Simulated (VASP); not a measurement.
# Ru (P2_1/m) in VASP: further runs

Runs on Ru. Level: PBEsol. Tasks: single point.

All numbers are computed with VASP 6.6.1; they aren't measurements. Logs are shortened: lines on timing, memory, paths and dates and some standing lists are left out, and cuts for length are marked.

**1. The cell of the first run**

It takes space group P2_1/m (No. 11, monoclinic). The conventional cell has a = 2.690 Å, b = 4.252 Å, c = 2.690 Å, α = 90.00°, β = 120.00°, γ = 90.00°. Within 3.2 Å of Ru (site symmetry m) lie 12 Ru at 2.45 to 2.76 Å.

**2. Single point, PBEsol (atoms displaced along several vibrational modes)**

INCAR

```
  PREC = Accurate
  ENCUT = 520
  EDIFF = 1E-6
  ISMEAR = 0
  SIGMA = 0.15
  LREAL = F
  LASPH = T
  NELM = 80
  ALGO = Fast
  ISIF = 2
  LWAVE = F
  LCHARG = F
  GGA = PS
  NBANDS = 21
```

KPOINTS

```
regular mesh
0
Gamma
  18 18 10
```

POSCAR

```
Ru
1.0
    2.6896847532      0.0000000000      0.0000000000
   -1.3448423766      2.3293353245      0.0000000000
    0.0000000000      0.0000000000      4.2523798378
Ru
2
Direct
    0.2612554514      0.6266123220      0.2500000000
    0.7387445486      0.3733876780      0.7500000000
```

Potentials or basis: VASP PAW PBE potentials, release 64 (Ru_pv).

Launch:

```bash
cat potpaw_PBE.64/Ru_pv/POTCAR > POTCAR
mpirun -np 1 vasp_std > vasp.out
```

OUTCAR:

```text
PREC = Accurate
   ENCUT = 520
   EDIFF = 1E-6
   ISMEAR = 0
   LREAL = F
   LASPH = T
   NELM = 80
   ISIF = 2
   GGA = PS

 ion  position               nearest neighbor table
   1  0.261  0.627  0.250-   2 2.45   2 2.45   2 2.74   2 2.74   2 2.76   2 2.76
   2  0.739  0.373  0.750-   1 2.45   1 2.45   1 2.74   1 2.74   1 2.76   1 2.76

  LATTYP: Found a hexagonal cell.
 ALAT       =     2.6896847532
 C/A-ratio  =     1.5809956289

  Lattice vectors:

 A1 = (   2.6896847532,   0.0000000000,   0.0000000000)
 A2 = (  -1.3448423766,   2.3293353245,   0.0000000000)
 A3 = (   0.0000000000,   0.0000000000,   4.2523798378)

Analysis of symmetry for initial positions (statically):
=====================================================================
 Subroutine PRICEL returns:
 Original cell was already a primitive cell.

 Routine SETGRP: Setting up the symmetry group for a
 hexagonal supercell.

 Subroutine GETGRP returns: Found  4 space group operations
 (whereof  2 operations were pure point group operations)
 out of a pool of 24 trial point group operations.

The static configuration has the point symmetry S_2 .
 The point group associated with its full space group is C_2h.

Analysis of symmetry for dynamics (positions and initial velocities):
=====================================================================
 Subroutine PRICEL returns:
 Original cell was already a primitive cell.

 Routine SETGRP: Setting up the symmetry group for a
 hexagonal supercell.

 Subroutine GETGRP returns: Found  4 space group operations
 (whereof  2 operations were pure point group operations)
 out of a pool of 24 trial point group operations.

The dynamic configuration has the point symmetry S_2 .
 The point group associated with its full space group is C_2h.

 Subroutine INISYM returns: Found  4 space group operations
 (whereof  2 operations are pure point group operations),
 and found     1 'primitive' translations

----------------------------------------------------------------------------------------

                                     Primitive cell

  volume of cell :      26.6419

  direct lattice vectors                    reciprocal lattice vectors
     2.689684753  0.000000000  0.000000000     0.371790783  0.214653509  0.000000000
    -1.344842377  2.329335325  0.000000000     0.000000000  0.429307017  0.000000000
     0.000000000  0.000000000  4.252379838     0.000000000  0.000000000  0.235162436

  length of vectors
     2.689684753  2.689684753  4.252379838     0.429307017  0.429307017  0.235162436

  position of ions in fractional coordinates (direct lattice)
     0.261255451  0.626612322  0.250000000
     0.738744549  0.373387678  0.750000000

  ion indices of the primitive-cell ions
   primitive index   ion index
                 1           1
                 2           2

----------------------------------------------------------------------------------------

 KPOINTS: regular mesh

Automatic generation of k-mesh.
 Grid dimensions read from file:
 generate k-points for:   18   18   10

 Generating k-lattice:

  Cartesian coordinates                     Fractional coordinates (reciprocal lattice)
     0.020655043  0.011925195  0.000000000     0.055555556 -0.000000000  0.000000000
     0.000000000  0.023850390  0.000000000     0.000000000  0.055555556  0.000000000
     0.000000000  0.000000000  0.023516244     0.000000000  0.000000000  0.100000000

  Length of vectors
     0.023850390  0.023850390  0.023516244

  Shift w.r.t. Gamma in fractional coordinates (k-lattice)
     0.000000000  0.000000000  0.000000000

 Subroutine IBZKPT returns following result:
 ===========================================

 Found    984 irreducible k-points:

 Following reciprocal coordinates:
            Coordinates               Weight
  0.000000  0.000000  0.000000      1.000000
  0.055556 -0.000000  0.000000      2.000000
  0.000000  0.055556  0.000000      2.000000
 -0.055556  0.055556  0.000000      2.000000
  0.111111 -0.000000  0.000000      2.000000
  0.000000  0.111111  0.000000      2.000000
[... 16 lines left out ...]
  0.444444  0.000000  0.000000      2.000000
  0.000000  0.444444  0.000000      2.000000
 [... further k-points ...]
   k-points           NKPTS =    984   k-points in BZ     NKDIM =    984   number of bands    NBANDS=     21
   number of dos      NEDOS =    301   number of ions     NIONS =      2
   total plane-waves  NPLWV =  12800
   dimension x,y,z NGX =    20 NGY =   20 NGZ =   32
   dimension x,y,z NGXF=    40 NGYF=   40 NGZF=   64
   ions per type =               2
   NGX,Y,Z   is equivalent  to a cutoff of  12.36, 12.36, 12.51 a.u.
   NGXF,Y,Z  is equivalent  to a cutoff of  24.72, 24.72, 25.02 a.u.
 SYSTEM =  unknown system
   PREC   = accura    normal or accurate (medium, high low for compatibility)
   ISTART =      0    job   : 0-new  1-cont  2-samecut
   ICHARG =      2    charge: 1-file 2-atom 10-const
   ISPIN  =      1    spin polarized calculation?
   LNONCOLLINEAR =      F non collinear calculations
   LSORBIT =      F    spin-orbit coupling
   LASPH  =      T    aspherical Exc in radial PAW
   ENCUT  =  520.0 eV  38.22 Ry    6.18 a.u.   5.00  5.00  7.91*2*pi/ulx,y,z
   NELM   =     80;   NELMIN=  2; NELMDL= -5     # of ELM steps
   EDIFF  = 0.1E-05   stopping-criterion for ELM
   LREAL  =      F    real-space projection
   EDIFFG = 0.1E-04   stopping-criterion for IOM
   NSW    =      0    number of steps for IOM
   IBRION =     -1    ionic relax: 0-MD 1-quasi-New 2-CG
   NFREE  =      0    steps in history (QN), initial steepest desc. (CG)
   ISIF   =      2    stress and relaxation
   ISYM   =      2    0-nonsym 1-usesym 2-fastsym
   POTIM  = 0.5000    time-step for ionic-motion
   TEBEG  =    0.0;   TEEND  =   0.0 temperature during run
   PSTRESS=    0.0 pullay stress
   NELECT =      28.0000    total number of electrons
   NUPDOWN=      -1.0000    fix difference up-down
   EMIN   =  10.00;   EMAX   =-10.00  energy-range for DOS
   EFERMI =   0.00;   METHOD = LEGACY
   ISMEAR =     0;   SIGMA  =   0.15  broadening in eV -4-tet -1-fermi 0-gaus
   EFERMI_NEDOS =   21; number of points for ismear=-14 and -15
   IALGO  =     68    algorithm
   IMIX   =      4    mixing-type and parameters
     AMIX     =   0.40;   BMIX     =  1.00
     AMIX_MAG =   1.60;   BMIX_MAG =  1.00
  volume/ion in A,a.u.               =      13.32        89.89
  Fermi-wavevector in a.u.,A,eV,Ry     =   1.664456  3.145366 37.693775  2.770414
  Thomas-Fermi vector in A             =   2.750997
   LORBIT       =      0    0 simple, 1 ext, 2 COOP (PROOUT), +10 PAW based schemes
   GGA     = PS    functional components
   LHFCALC =     F    Hartree Fock is set to
   AEXX    =    0.0000 exact exchange contribution
   IVDW    =     0    specifies the selected vdW correction
   LEPSILON=     F    determine dielectric tensor
   LRPA    =     F    only Hartree local field effects (RPA)
 non-spin polarized calculation
 RMM-DIIS sequential band-by-band and
 Gauss-broadening in eV      SIGMA  =   0.15
  energy-cutoff  :      520.00
  volume of cell :       26.64
 maximum number of plane-waves:       738
   NGX =  9   NGY =  9   NGZ = 15

 number of electron      27.9999999 magnetization

 Free energy of the ion-electron system (eV)
  ---------------------------------------------------
  ext. energy  EPLUGINS =         0.00000000
  ---------------------------------------------------
  free energy    TOTEN  =       -19.96589550 eV

  energy without entropy =      -19.94446228  energy(sigma->0) =      -19.95517889

 E-fermi :  13.1416     XC(G=0): -14.3841

 val. band max:       13.1410059708   @ k =   0.2778   0.0000   0.3000
 cond. band min:      13.1417992195   @ k =  -0.2778   0.4444  -0.3000
 fundamental gap:      0.0007932487
 Fermi energy:        13.1416052088

 k-point     1 :       0.0000    0.0000    0.0000
  band No.  band energies     occupation
      1     -30.7219      2.00000
      2     -29.6729      2.00000
      3     -29.4533      2.00000
      4     -29.4396      2.00000
      5     -29.3925      2.00000
      6     -29.3092      2.00000
[... 13 lines left out ...]
     20      23.3894      0.00000
     21      23.7633      0.00000

 k-point     2 :       0.0556   -0.0000    0.0000
  band No.  band energies     occupation
      1     -30.7095      2.00000
      2     -29.6957      2.00000
      3     -29.4771      2.00000
      4     -29.4282      2.00000
      5     -29.4186      2.00000
      6     -29.3159      2.00000
[... 13 lines left out ...]
     20      23.3893      0.00000
     21      23.7377      0.00000

 k-point     3 :       0.0000    0.0556    0.0000
  band No.  band energies     occupation
      1     -30.7127      2.00000
      2     -29.6831      2.00000
      3     -29.4845      2.00000
      4     -29.4527      2.00000
      5     -29.3989      2.00000
      6     -29.3122      2.00000
[... 13 lines left out ...]
     20      23.3893      0.00000
     21      23.7435      0.00000

 k-point     4 :      -0.0556    0.0556    0.0000
  band No.  band energies     occupation
      1     -30.7123      2.00000
      2     -29.6841      2.00000
      3     -29.4813      2.00000
      4     -29.4531      2.00000
      5     -29.4007      2.00000
      6     -29.3126      2.00000
[... 13 lines left out ...]
     20      23.3893      0.00000
     21      23.7430      0.00000

 k-point     5 :       0.1111   -0.0000    0.0000
  band No.  band energies     occupation
      1     -30.6730      2.00000
      2     -29.7610      2.00000
      3     -29.5164      2.00000
      4     -29.4970      2.00000
      5     -29.4208      2.00000
      6     -29.3358      2.00000
[... 13 lines left out ...]
     20      23.3893      0.00000
     21      23.6640      0.00000
[... 382 lines left out ...]
     20      23.3738      0.00000
     21      23.7707      0.00000

 k-point    22 :      -0.3889    0.3889    0.0000
  band No.  band energies     occupation
      1     -30.4055      2.00000
      2     -30.2783      2.00000
      3     -30.0786      2.00000
      4     -29.7854      2.00000
      5     -29.5451      2.00000
      6     -29.4440      2.00000
[... 13 lines left out ...]
     20      23.3791      0.00000
     21      23.8068      0.00000

 k-point    23 :       0.4444    0.0000    0.0000
  band No.  band energies     occupation
      1     -30.3711      2.00000
      2     -30.2335      2.00000
      3     -30.1730      2.00000
      4     -29.7628      2.00000
      5     -29.6717      2.00000
      6     -29.4954      2.00000
[... 13 lines left out ...]
     20      25.5269      0.00000
     21      26.3743      0.00000

 k-point    24 :       0.0000    0.4444    0.0000
  band No.  band energies     occupation
      1     -30.3884      2.00000
      2     -30.3511      2.00000
      3     -30.1269      2.00000
      4     -29.8186      2.00000
      5     -29.5537      2.00000
      6     -29.4411      2.00000
[... 13 lines left out ...]
     20      23.4840      0.00000
     21      23.6959      0.00000

 [... further k-points ...]

------------------------ aborting loop because EDIFF is reached ----------------------------------------

  FORCE on cell =-STRESS in cart. coord.  units (eV):
  Direction    XX          YY          ZZ          XY          YZ          ZX
  --------------------------------------------------------------------------------------
  -------------------------------------------------------------------------------------
  Total        1.0260956     -0.1136917      2.1282279      0.8195523      0.0000000      0.0000000
  in kB       61.7067931     -6.8371331    127.9862369     49.2858030      0.0000000      0.0000000
  external PRESSURE =      60.9519657 kB  Pullay stress =       0.0000000 kB

 VOLUME and BASIS-vectors are now :
 -----------------------------------------------------------------------------
  energy-cutoff  :      520.00
  volume of cell :       26.64
      direct lattice vectors                 reciprocal lattice vectors
     2.689684753  0.000000000  0.000000000     0.371790783  0.214653509  0.000000000
    -1.344842377  2.329335325  0.000000000     0.000000000  0.429307017  0.000000000
     0.000000000  0.000000000  4.252379838     0.000000000  0.000000000  0.235162436

 POSITION                                       TOTAL-FORCE (eV/Angst)
 -----------------------------------------------------------------------------------
     -0.14000      1.45959      1.06309         1.746361      1.218815     -0.000000
      1.48484      0.86975      3.18928        -1.746361     -1.218815      0.000000
 -----------------------------------------------------------------------------------
    total drift:                               -0.000000      0.000000     -0.000000

  FREE ENERGIE OF THE ION-ELECTRON SYSTEM (eV)
  ---------------------------------------------------
  free  energy   TOTEN  =       -19.9658954955 eV

  energy  without entropy=      -19.9444622830  energy(sigma->0) =      -19.95517889
```

Wall time 3.7 min (1 thread of AMD EPYC 9R45 (Zen 5), shared host); peak memory 0.46 GiB.

What came out:

| Quantity | Value |
| --- | --- |
| Free energy | -19.9659 eV |
| Pressure | 6.1 GPa |
| Largest force | 2.130 eV/Å |
| Band gap on the k mesh | zero (bands 14 and 15 overlap by 3.15 eV) |

Forces on the atoms (eV/Å):
```
Ru   1.746  1.219  0.000
Ru  -1.746 -1.219  0.000
```

Caveat: the cell differs from its parent crystal (atoms displaced along several vibrational modes); the stress differs along the axes, from -1 to 13 GPa; the PAW data sets were made with another functional, which shifts forces and pressure a little.

**3. Single point, PBEsol (atoms displaced along several vibrational modes)**

INCAR

```
SYSTEM = Ru
PREC = Accurate
ENCUT = 500
EDIFF = 1E-6
ISMEAR = 0
SIGMA = 0.15
LREAL = .FALSE.
LASPH = .TRUE.
NELM = 120
ALGO = Normal
ISIF = 2
LWAVE = .FALSE.
LCHARG = .TRUE.
GGA = PS
LELF = .TRUE.
LVHAR = .TRUE.
NBANDS = 21
GGA_COMPAT = .FALSE.
```

KPOINTS

```
regular mesh
0
G
  18 18 10
  0 0 0
```

POSCAR

```
Ru
1.0
    2.6896847532      0.0000000000      0.0000000000
   -1.3448423766      2.3293353245      0.0000000000
    0.0000000000      0.0000000000      4.2523798378
Ru
2
Direct
    0.3359978761      0.7067210114      0.2500000000
    0.6640021239      0.2932789886      0.7500000000
```

Potentials or basis: VASP PAW PBE potentials, release 64 (Ru_pv).

Launch:

```bash
cat potpaw_PBE.64/Ru_pv/POTCAR > POTCAR
mpirun -np 1 vasp_std > vasp.out
```

Run time: 7.5 min. Hardware: 1 thread of Oxide Virtual Turin-like, shared host; peak memory 0.44 GiB.

The run converged. Its results:

```yaml
Free_energy: -20.1895 eV
Pressure: 2.3 GPa
Largest_force: 1.509 eV/Å
Band_gap_on_the_k_mesh: zero (bands 14 and 15 overlap by 3.13 eV)
```

Forces in eV/Å, atoms in the order of the input:
```
Ru   0.755 -1.307  0.000
Ru  -0.755  1.307  0.000
```

Stress tensor (GPa, compression positive):
```
-2.39  1.99  0.00
 1.99  4.21  0.00
 0.00  0.00  4.93
```

Levels at points of the mesh, in eV from the Fermi level:
```tsv
k point	band 12	band 13	band 14	band 15	band 16	band 17
(0.00, 0.00, 0.00)	-2.09	-2.02	-1.62	-0.74	0.42	1.23
(0.50, 0.00, 0.00)	-1.87	-1.84	1.49	1.57	1.84	4.09
(0.00, 0.50, 0.00)	-2.38	-1.69	1.32	1.77	2.02	4.72
(0.50, 0.50, 0.00)	-1.43	-1.38	1.64	1.70	2.00	3.57
(0.00, 0.00, 0.50)	-2.91	-2.66	-2.66	0.27	0.27	0.70
(0.50, 0.00, 0.50)	-0.99	0.51	0.51	1.72	1.72	3.49
(0.00, 0.50, 0.50)	-1.02	1.14	1.14	1.68	1.68	2.77
(0.50, 0.50, 0.50)	-1.19	-0.11	-0.11	1.74	1.74	4.07
```

Caveat: the cell differs from its parent crystal (atoms displaced along several vibrational modes); the stress differs along the axes, from -2 to 5 GPa; the PAW data sets were made with another functional, which shifts forces and pressure a little.

**4. Single point, PBEsol**

INCAR

```
SYSTEM = Ru
PREC = Accurate
ENCUT = 500
EDIFF = 1E-6
ISMEAR = 1
SIGMA = 0.15
LREAL = .False.
LASPH = .True.
NELM = 120
ALGO = Normal
ISIF = 2
LWAVE = .False.
LCHARG = .False.
GGA = PS
NBANDS = 21
GGA_COMPAT = .False.
```

KPOINTS

```
regular mesh
0
Gamma
  18 18 10
  0 0 0
```

POSCAR

```
Ru
1.0
    2.6896847532      0.0000000000      0.0000000000
   -1.3448423766      2.3293353245      0.0000000000
    0.0000000000      0.0000000000      4.2523798378
Ru
2
Direct
    0.3086695721      0.6867153044      0.2500000000
    0.6913304279      0.3132846956      0.7500000000
```

Launch:

```bash
cat potpaw_PBE.64/Ru_pv/POTCAR > POTCAR
mpirun -np 1 vasp_std > vasp.out
```

Run time: 3.6 min. Hardware: 1 thread of Oxide Virtual Turin-like, shared host; peak memory 0.44 GiB.

Results (log left out):

| Quantity | Value |
| --- | --- |
| Free energy | -20.1722 eV |
| Pressure | 2.0 GPa |
| Largest force | 1.620 eV/Å |
| Band gap on the k mesh | zero (bands 14 and 15 overlap by 3.19 eV) |

Forces on the atoms (eV/Å):
```
Ru   1.441 -0.740  0.000
Ru  -1.441  0.740  0.000
```

Stress tensor (GPa, compression positive):
```
-1.36  3.73  0.00
 3.73  2.49  0.00
 0.00  0.00  4.90
```

Levels at points of the mesh, in eV from the Fermi level:
| k point | band 12 | band 13 | band 14 | band 15 | band 16 | band 17 |
| --- | --- | --- | --- | --- | --- | --- |
| (0.00, 0.00, 0.00) | -2.08 | -1.85 | -1.78 | -0.71 | 0.39 | 1.23 |
| (0.50, 0.00, 0.00) | -2.21 | -1.80 | 1.37 | 1.60 | 1.95 | 4.48 |
| (0.00, 0.50, 0.00) | -2.15 | -1.82 | 1.39 | 1.57 | 1.93 | 4.41 |
| (0.50, 0.50, 0.00) | -1.34 | -1.24 | 1.66 | 1.67 | 2.17 | 3.45 |
| (0.00, 0.00, 0.50) | -2.82 | -2.74 | -2.74 | 0.24 | 0.24 | 0.65 |
| (0.50, 0.00, 0.50) | -0.95 | 0.90 | 0.90 | 1.68 | 1.68 | 3.02 |
| (0.00, 0.50, 0.50) | -0.95 | 0.83 | 0.83 | 1.69 | 1.69 | 3.10 |
| (0.50, 0.50, 0.50) | -1.21 | -0.33 | -0.33 | 1.73 | 1.73 | 4.18 |

Caveat: the stress differs along the axes, from -1 to 5 GPa; the PAW data sets were made with another functional, which shifts forces and pressure a little.

**5. Overview**

| cell | cutoff (eV) | smearing | gap on the mesh (eV) | pressure (GPa) | largest force (eV/Å) |
| --- | --- | --- | --- | --- | --- |
| as given, atomic positions A | 520 | gaussian 0.15 eV | none | 6.1 | 2.13 |
| as given, atomic positions B | 500 | gaussian 0.15 eV | none | 2.3 | 1.51 |
| as given, atomic positions C | 500 | methfessel-paxton 0.15 eV | none | 2.0 | 1.62 |

Alike in all rows: task single point; level PBEsol; potentials or basis VASP PAW PBE potentials, release 64 (Ru_pv); no spin polarisation; k mesh 18 × 18 × 10.

Caveats: the PAW data sets were made with another functional, which shifts forces and pressure a little; the stress differs along the axes, from -1 to 13 GPa (at least some runs); the stress differs along the axes, from -2 to 5 GPa (at least some runs); the stress differs along the axes, from -1 to 5 GPa (at least some runs).

Total energies depend on the potentials used, so only differences within one code and one set of settings carry meaning.
